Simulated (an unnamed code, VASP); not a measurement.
## InSb: VASP beside the unnamed code

```
CELL_PARAMETERS angstrom
-0.06991 3.27519 3.27519
3.27519 -0.06991 3.27519
3.27519 3.27519 -0.06991
ATOMIC_POSITIONS crystal
In 0.99826 0.99826 0.99826
Sb 0.25174 0.25174 0.25174
```

Change from the starting cell: epitaxial_111 strain +2.0%.

Alike in both runs: task single point; functional r2SCAN; k mesh 6 × 6 × 6; occupations fermi-dirac, width 0.02 eV; no spin polarisation.

|  | VASP | unnamed code |
| --- | --- | --- |
| version | VASP 6.6.1 | unnamed code |
| potentials or method | VASP PAW PBE potentials, release 64 (In_d, Sb_d_GW) | plane waves, PAW |
| plane-wave cutoff (eV) | 550 | 500 |
| valence electrons in the cell | 28 | 28 |

```csv
,VASP,unnamed code,unnamed code less VASP
pressure (GPa),-1.1,-1.1,+0.03
"traceless stress, the component that is largest in VASP (GPa)",0.55,0.55,-0.002
```

VASP's potentials were made for PBE, not for r2SCAN.

Neither program's run includes spin-orbit coupling.

Cost of the runs:

|  | VASP | unnamed code |
| --- | --- | --- |
| wall time | not given | 4.5 s |
| run on | 1 core | 2 threads |
| processor | Intel Xeon 6975P-C (Granite Rapids) | AMD EPYC 7R13 (Zen 3) |
| launch command | `mpirun -np 1 vasp_std > vasp.out` | `dft run input.yaml --threads 2 --pin off --max-ram 29491MiB --backend cpu --events-out ev --progress --plain --runs-dir out` |

Each time is that of a single run on a host shared with other jobs, which can slow it. A run may also have computed things that aren't shown. The unnamed code was a development build. These times show the scale of the cost.
